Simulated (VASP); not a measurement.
Input of a VASP 6.6.1 run:

File INCAR:

```
SYSTEM = SiC
PREC = Accurate
ENCUT = 600
EDIFF = 1E-7
ISMEAR = 0
SIGMA = 0.1
LREAL = .FALSE.
LASPH = .TRUE.
NELM = 120
ALGO = Normal
ISIF = 3
LWAVE = .FALSE.
LCHARG = .FALSE.
GGA = PE
IBRION = 2
NSW = 80
EDIFFG = -0.01
PSTRESS = 1300.0
GGA_COMPAT = .FALSE.
NELMIN = 4
```

KPOINTS

```
regular mesh
0
G
  14 14 14
  0 0 0
```

Contents of POSCAR:

```
SiC
1.0
   -1.8196418575      1.3324270458      1.3219861576
    1.8196418575     -1.3324270458      1.3219861576
    1.8196418575      1.3324270458     -1.3219861576
Si C
1 1
Selective dynamics
Direct
    0.0000000000      0.0000000000      0.0000000000  F F F
    0.9500000000      0.4500000000      0.5000000000  F F F
```

Potentials or basis: VASP PAW PBE potentials, release 64 (Si, C).

Run with:

```bash
$ cat potpaw_PBE.64/Si/POTCAR potpaw_PBE.64/C/POTCAR > POTCAR
$ mpirun -np 1 vasp_std > vasp.out
```

(1) What does it give for the relaxed volume?

(2) Estimate the band gap on the k mesh.

(3) Estimate the relaxed cell.

Results:

(1) 6.33 Å³/atom.

(2) 0.70 eV (least direct gap 6.26 eV).

(3) a = 2.611 Å, b = 2.611 Å, c = 2.611 Å, α = 90.78°, β = 119.43°, γ = 119.67°.

Caveat: the cell is relaxed towards a set pressure, so the run minimises the enthalpy, not the energy; semilocal functionals underestimate gaps, and a narrow one can read as zero.

The PBE cell relaxation behind this (2 atoms in its input) took 1.9 min (wall time) on one MPI rank of Intel Xeon 8259CL. The host was shared with other jobs, which can slow a run.
